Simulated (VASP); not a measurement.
# Ni2H (P3m1) in VASP: notebook

Runs on Ni2H. Level: PBEsol. Tasks: single point.

All numbers are computed with VASP 6.6.1; they aren't measurements. Logs are shortened: lines on timing, memory, paths and dates and some standing lists are left out, and cuts for length are marked.

**1. The cell of the first run**

It takes space group P3m1 (No. 156, trigonal). The conventional cell has a = 2.516 Å, b = 2.516 Å, c = 4.184 Å, α = 90.00°, β = 90.00°, γ = 120.00°. Within 2.7 Å of Ni (site symmetry 3m) lie 3 H at 1.82 Å and 12 Ni at 2.48 to 2.61 Å. Within 2.7 Å of Ni (site symmetry 3m) lie 3 H at 1.80 Å and 12 Ni at 2.48 to 2.61 Å. Within 2.4 Å of H (site symmetry 3m) lie 6 Ni at 1.80 to 1.82 Å.

**2. Single point, PBEsol, collinear spin, zero start**

Contents of INCAR:

```
SYSTEM = Ni2H
  PREC = Accurate
  ENCUT = 600
  EDIFF = 1E-6
  ISMEAR = 0
  SIGMA = 0.02
  LREAL = .False.
  LASPH = .True.
  NELM = 200
  ALGO = Normal
  ISIF = 2
  LWAVE = .False.
  LCHARG = .False.
  ISPIN = 2
  MAGMOM = 0 0 0
  LORBIT = 11
  NUPDOWN = 0.0
  LMAXMIX = 4
  GGA = PS
  NBANDS = 22
  GGA_COMPAT = .False.
```

Contents of KPOINTS:

```
regular mesh
0
Gamma
  10 10 6
  0 0 0
```

Contents of POSCAR:

```
Ni2H
1.0
    2.5155610000      0.0000000000      0.0000000000
   -1.2577805000      2.1785397308      0.0000000000
    0.0000000000      0.0000000000      4.1837080000
Ni H
2 1
Direct
    0.6666666667      0.3333333333      0.2886950000
    0.0000000000      0.0000000000      0.7705680000
    0.3333333333      0.6666666667      0.0247350000
```

Potentials or basis: VASP PAW PBE potentials, release 64 (Ni, H).

Run with:

```
cat potpaw_PBE.64/Ni/POTCAR potpaw_PBE.64/H/POTCAR > POTCAR
mpirun -np 1 vasp_std > vasp.out
```

OUTCAR:

```text
SYSTEM = Ni2H
   PREC = Accurate
   ENCUT = 600
   EDIFF = 1E-6
   ISMEAR = 0
   LREAL = .False.
   LASPH = .True.
   NELM = 200
   ISIF = 2
   ISPIN = 2
   LORBIT = 11
   NUPDOWN = 0.0
   GGA = PS

 ion  position               nearest neighbor table
   1  0.667  0.333  0.289-   3 1.82   3 1.82   3 1.82   2 2.48   2 2.48   2 2.48   2 2.61   2 2.61
                             2 2.61
   2  0.000  0.000  0.771-   3 1.80   3 1.80   3 1.80   1 2.48   1 2.48   1 2.48   1 2.61   1 2.61
                             1 2.61
   3  0.333  0.667  0.025-   2 1.80   2 1.80   2 1.80   1 1.82   1 1.82   1 1.82

  LATTYP: Found a hexagonal cell.
 ALAT       =     2.5155610000
 C/A-ratio  =     1.6631312061

  Lattice vectors:

 A1 = (   2.5155610000,   0.0000000000,   0.0000000000)
 A2 = (  -1.2577805000,   2.1785397308,   0.0000000000)
 A3 = (   0.0000000000,   0.0000000000,   4.1837080000)

Analysis of symmetry for initial positions (statically):
=====================================================================
 Subroutine PRICEL returns:
 Original cell was already a primitive cell.

 Routine SETGRP: Setting up the symmetry group for a
 hexagonal supercell.

 Subroutine GETGRP returns: Found  6 space group operations
 (whereof  6 operations were pure point group operations)
 out of a pool of 24 trial point group operations.

The static configuration has the point symmetry C_3v.

Analysis of symmetry for dynamics (positions and initial velocities):
=====================================================================
 Subroutine PRICEL returns:
 Original cell was already a primitive cell.

 Routine SETGRP: Setting up the symmetry group for a
 hexagonal supercell.

 Subroutine GETGRP returns: Found  6 space group operations
 (whereof  6 operations were pure point group operations)
 out of a pool of 24 trial point group operations.

The dynamic configuration has the point symmetry C_3v.

Analysis of structural, dynamic, and magnetic symmetry:
=====================================================================
 Subroutine PRICEL returns:
 Original cell was already a primitive cell.

 Routine SETGRP: Setting up the symmetry group for a
 hexagonal supercell.

 Subroutine GETGRP returns: Found  6 space group operations
 (whereof  6 operations were pure point group operations)
 out of a pool of 24 trial point group operations.

The overall configuration has the point symmetry C_3v.

 Subroutine INISYM returns: Found  6 space group operations
 (whereof  6 operations are pure point group operations),
 and found     1 'primitive' translations

----------------------------------------------------------------------------------------

                                     Primitive cell
[... 123 lines left out ...]
   LRPA    =     F    only Hartree local field effects (RPA)
 spin polarized calculation
 Gauss-broadening in eV      SIGMA  =   0.02
  energy-cutoff  :      600.00
  volume of cell :       22.93
 maximum number of plane-waves:       776
   NGX =  9   NGY =  9   NGZ = 17

 number of electron      21.0000007 magnetization       0.0000000

 number of electron      21.0000007 magnetization      -0.0000000

 Free energy of the ion-electron system (eV)
  ---------------------------------------------------
  ext. energy  EPLUGINS =         0.00000000
  ---------------------------------------------------
  free energy    TOTEN  =       -15.73714753 eV

  energy without entropy =      -15.73568687  energy(sigma->0) =      -15.73641720

 E-fermi :   9.2889     XC(G=0): -13.5556

 val. band max:        9.2865804650   @ k =  -0.2000   0.5000   0.3333
 cond. band min:       9.2954132797   @ k =   0.3000   0.2000   0.3333
 fundamental gap:      0.0088328147
 Fermi energy:         9.2889120367

 spin component 1

 k-point     1 :       0.0000    0.0000    0.0000
  band No.  band energies     occupation
      1      -2.1444      1.00000
      2       4.5938      1.00000
      3       6.3061      1.00000
      4       7.4005      1.00000
      5       7.4005      1.00000
      6       7.4092      1.00000
[... 589 lines left out ...]
     21      36.1891      0.00000
     22      36.7105      0.00000

 [... further k-points ...]

 spin component 2

 k-point     1 :       0.0000    0.0000    0.0000
  band No.  band energies     occupation
      1      -2.1444      1.00000
      2       4.5938      1.00000
      3       6.3061      1.00000
      4       7.4005      1.00000
      5       7.4005      1.00000
      6       7.4092      1.00000
[... 589 lines left out ...]
     21      36.1891      0.00000
     22      36.7105      0.00000

 [... further k-points ...]

------------------------ aborting loop because EDIFF is reached ----------------------------------------

  FORCE on cell =-STRESS in cart. coord.  units (eV):
  Direction    XX          YY          ZZ          XY          YZ          ZX
  --------------------------------------------------------------------------------------
  -------------------------------------------------------------------------------------
  Total       -0.1677467     -0.1677467     -0.4248622      0.0000000      0.0000000      0.0000000
  in kB      -11.7220294    -11.7220294    -29.6890924      0.0000000      0.0000000      0.0000000
  external PRESSURE =     -17.7110504 kB  Pullay stress =       0.0000000 kB

 VOLUME and BASIS-vectors are now :
 -----------------------------------------------------------------------------
  energy-cutoff  :      600.00
  volume of cell :       22.93
      direct lattice vectors                 reciprocal lattice vectors
     2.515561000  0.000000000  0.000000000     0.397525641  0.229511536  0.000000000
    -1.257780500  2.178539731  0.000000000     0.000000000  0.459023072  0.000000000
     0.000000000  0.000000000  4.183708000     0.000000000  0.000000000  0.239022417

 POSITION                                       TOTAL-FORCE (eV/Angst)
 -----------------------------------------------------------------------------------
      1.25778      0.72618      1.20782        -0.000000      0.000000     -0.000981
      0.00000      0.00000      3.22383         0.000000     -0.000000     -0.041893
     -0.00000      1.45236      0.10348         0.000000     -0.000000      0.042874
 -----------------------------------------------------------------------------------
    total drift:                               -0.000001      0.000001     -0.000097

  FREE ENERGIE OF THE ION-ELECTRON SYSTEM (eV)
  ---------------------------------------------------
  free  energy   TOTEN  =       -15.7371475294 eV

  energy  without entropy=      -15.7356868743  energy(sigma->0) =      -15.73641720

 total charge

# of ion       s       p       d       tot
------------------------------------------
    1        0.462   0.536   8.420   9.418
    2        0.464   0.544   8.426   9.434
    3        0.500   0.041   0.000   0.542
--------------------------------------------------
tot          1.426   1.121  16.846  19.393

 magnetization (x)

# of ion       s       p       d       tot
------------------------------------------
    1        0.000   0.000  -0.000  -0.000
    2       -0.000  -0.000   0.000   0.000
    3       -0.000   0.000   0.000  -0.000
--------------------------------------------------
tot         -0.000  -0.000   0.000   0.000
```

OSZICAR:

```text
N       E                     dE             d eps       ncg     rms          rms(c)
DAV:   1     0.109405853277E+03    0.10941E+03   -0.10028E+04  6672   0.149E+03
DAV:   2    -0.111660512045E+02   -0.12057E+03   -0.11157E+03  6426   0.260E+02
DAV:   3    -0.180721836991E+02   -0.69061E+01   -0.66619E+01  7290   0.692E+01
DAV:   4    -0.181579545774E+02   -0.85771E-01   -0.85707E-01  7056   0.730E+00
DAV:   5    -0.181602239346E+02   -0.22694E-02   -0.22693E-02  7414   0.121E+00    0.158E+01
DAV:   6    -0.165855990628E+02    0.15746E+01   -0.84993E+00  7536   0.615E+01    0.892E+00
DAV:   7    -0.159687345670E+02    0.61686E+00   -0.34727E+00  7358   0.333E+01    0.711E+00
DAV:   8    -0.159296127367E+02    0.39122E-01   -0.30751E+00  8244   0.268E+01    0.624E+00
DAV:   9    -0.157437925287E+02    0.18582E+00   -0.79543E-01  9858   0.129E+01    0.696E-01
DAV:  10    -0.157394318489E+02    0.43607E-02   -0.99707E-03  7766   0.104E+00    0.382E-01
DAV:  11    -0.157372210857E+02    0.22108E-02   -0.25846E-03 10282   0.683E-01    0.963E-02
DAV:  12    -0.157371574278E+02    0.63658E-04   -0.21750E-04  9508   0.174E-01    0.382E-02
DAV:  13    -0.157371480114E+02    0.94164E-05   -0.21467E-05  8886   0.651E-02    0.894E-03
DAV:  14    -0.157371475294E+02    0.48207E-06   -0.74837E-07  3966   0.131E-02
   1 F= -.15737148E+02 E0= -.15736417E+02  d E =-.146066E-02  mag=     0.0000
```

Run time: 2.2 min. Hardware: 1 thread of Intel Xeon 8259CL, shared host; peak memory 0.2 GiB.

Results:

* Free energy: -15.7371 eV
* Pressure: -1.8 GPa
* Largest force: 0.043 eV/Å
* Net moment: 0.00 μB per cell
* Valence electrons inside the program's atomic spheres: Ni 9.42, 9.43; H 0.54

Forces in eV/Å, atoms in the order of the input:
```
Ni   0.000  0.000 -0.001
Ni   0.000  0.000 -0.042
H    0.000  0.000  0.043
```

Stress tensor (GPa, compression positive):
```
-1.17  0.00  0.00
 0.00 -1.17  0.00
 0.00  0.00 -2.97
```

Caveat: the PAW data sets were made with another functional, which shifts forces and pressure a little; the total moment is fixed, so each spin has its own Fermi level.

**3. Single point, PBEsol, collinear spin, ferromagnetic start**

Contents of INCAR:

```
SYSTEM = Ni2H
  ALGO = Normal
  EDIFF = 1E-6
  ENCUT = 600
  GGA = PS
  GGA_COMPAT = .False.
  ISIF = 2
  ISMEAR = 0
  ISPIN = 2
  LASPH = .True.
  LCHARG = .True.
  LELF = .True.
  LMAXMIX = 4
  LORBIT = 11
  LREAL = .False.
  LVHAR = .True.
  LWAVE = .False.
  MAGMOM = 0.5 0.47 0
  NBANDS = 22
  NELM = 200
  NUPDOWN = 0.9
  PREC = Accurate
  SIGMA = 0.02
```

Contents of KPOINTS:

```
k-points
0
Gamma
  10 10 6
  0 0 0
```

POSCAR is that of step 2.

Potentials or basis: VASP PAW PBE potentials, release 64 (Ni, H).

Run with:

```
cat potpaw_PBE.64/Ni/POTCAR potpaw_PBE.64/H/POTCAR > POTCAR
mpirun -np 1 vasp_std > vasp.out
```

Wall time 2.5 min (1 thread of Intel Xeon 8259CL, shared host); peak memory 0.2 GiB.

It converged, with:

```yaml
Free_energy: -15.6988 eV
Pressure: -0.6 GPa
Largest_force: 0.073 eV/Å
Net_moment: 0.90 μB per cell
Site_moments: Ni +0.47, +0.44; H -0.00 μB
Valence_electrons_inside_the_program's_atomic_spheres: Ni 9.41, 9.43; H 0.54
```

Forces on the atoms (eV/Å):
```
Ni   0.000  0.000  0.035
Ni   0.000  0.000 -0.073
H    0.000  0.000  0.039
```

Stress tensor (GPa, compression positive):
```
-0.55  0.00  0.00
 0.00 -0.55  0.00
 0.00  0.00 -0.78
```

Caveat: the PAW data sets were made with another functional, which shifts forces and pressure a little; the total moment is fixed, so each spin has its own Fermi level and the state may be an excited one.
